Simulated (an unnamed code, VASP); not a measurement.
One calculation of B, two programs

The input INCAR:

```
SYSTEM = B
PREC = Accurate
ENCUT = 1230
EDIFF = 1E-7
ISMEAR = 0
SIGMA = 0.1
LREAL = .False.
LASPH = .True.
NELM = 120
ALGO = Normal
ISIF = 3
LWAVE = .False.
LCHARG = .False.
GGA = PE
IBRION = 2
NSW = 100
EDIFFG = -0.01
GGA_COMPAT = .False.
NELMIN = 4
```

KPOINTS

```
regular mesh
0
Gamma
  36 36 10
  0 0 0
```

POSCAR

```
B
1.0
    1.8468340681      0.0000000000      0.0000000000
   -0.9234170340      1.5994052195      0.0000000000
    0.0000000000      0.0000000000      5.4224150057
B
2
Direct
    0.0000000000      0.0000000000      0.3325752325
    0.0000000000      0.0000000000      0.6674247675
```

Input for the unnamed code:

```yaml
crystal:
  lattice:
    - [1.8468340681, 0.0, 0.0]
    - [-0.923417034, 1.5994052195, 0.0]
    - [0.0, 0.0, 5.4224150057]
  atoms:
    - { symbol: B, position: [0.0, 0.0, 0.3325752325] }
    - { symbol: B, position: [0.0, 0.0, 0.6674247675] }
basis:
  ecutwfc: 420
kpoints:
  mp_grid: { grid: [36, 36, 10] }
hamiltonian:
  xc: pbe
scf:
  occupations: { method: gaussian, width: 0.1 }
output:
  forces: true
  stress: true
  eigenvalues: true
  write_density: true
  write_potential: true
  elf: true
  volumetric_format: npy
relax:
  adjacent_minimum: "off"
  f_tol: 0.01
  max_steps: 80
  cell: { stress_tol: 0.05 }
```

Alike in both runs: task relaxation of cell and atoms; functional PBE; k mesh 36 × 36 × 10; occupations gaussian, width 0.1 eV; no spin polarisation.

|  | VASP | unnamed code |
| --- | --- | --- |
| version | VASP 6.6.1 | unnamed code |
| potentials or method | VASP PAW PBE potentials, release 64 (B_h) | scalar-relativistic, plane waves, PAW |
| plane-wave cutoff (eV) | 1230 | 420 |
| valence electrons in the cell | 6 | 6 |

```tsv
	VASP	unnamed code	unnamed code less VASP
gap on the k mesh at the Fermi level, each at its own relaxed structure (eV)	none	none	-
relaxed volume (Å³/atom)	8.29	8.29	-0.010
relaxed length of the cell vector where the two differ most in proportion (Å)	5.587	5.580	-0.0072
```

A gap of «none» marks a metal or a gap that the smearing closes.

Cost of the runs:

- unnamed code: 148 s of wall time on 1 thread of an Intel Xeon at 2.5 GHz (Skylake/Cascade Lake), started by `dft run input.yaml --threads 1 --pin off --max-ram 2560MiB --backend cpu --events-out ev --progress --plain --runs-dir out`.

Each run was timed once on a host shared with other jobs, which can slow it. The unnamed code's time covers its whole relaxation, of 9 steps. The unnamed code was a development build.
